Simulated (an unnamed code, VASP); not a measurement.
**W4S7 in VASP and in the unnamed code**

```xyz
11
Lattice="6.3212 0.0000 0.0000 -3.1606 5.4743 0.0000 0.0000 0.0000 21.1515" Properties=species:S:1:pos:R:3 pbc="T T T"
S     1.5803    0.9124    8.9767
S    -0.0294    3.6326    9.0166
S     4.7409    0.9464    9.0166
S     3.1900    3.6326    9.0166
S     0.0078    3.6540   12.1450
S     4.7409    0.9034   12.1450
S     3.1528    3.6540   12.1450
W     0.0439    1.7994   10.5739
W    -1.5803    4.6126   10.5739
W     3.1167    1.7994   10.5739
W     1.5803    4.5619   10.5741
```

Change from the starting cell: S vacancy.

Alike in both runs: task single point; functional PBE; dispersion D3(BJ); k mesh 12 × 12 × 1; occupations gaussian, width 0.05 eV; no spin polarisation.

```csv
,VASP,unnamed code
version,VASP 6.6.1,unnamed code
potentials or method,"VASP PAW PBE potentials, release 64 (S, W_sv)","scalar-relativistic, plane waves, PAW"
plane-wave cutoff (eV),520,420
valence electrons in the cell,98,98
```

```tsv
	VASP	unnamed code	unnamed code less VASP
gap on the k mesh at the Fermi level (eV)	0.85	0.85	-0.005
rms of the force components (eV/Å)	0.007	0.004	-0.0025
```

Neither program's run includes spin-orbit coupling.

Cost of the runs:

- unnamed code: 52 s of wall time on 4 threads of an Arm Neoverse V2, started by `dft run input.yaml --threads 4 --pin off --max-ram 8847MiB --backend cpu --events-out ev --progress --plain --runs-dir out`.

Each time is that of a single run on a host shared with other jobs, which can slow it. A run may also have computed things that aren't shown. The unnamed code was a development build.
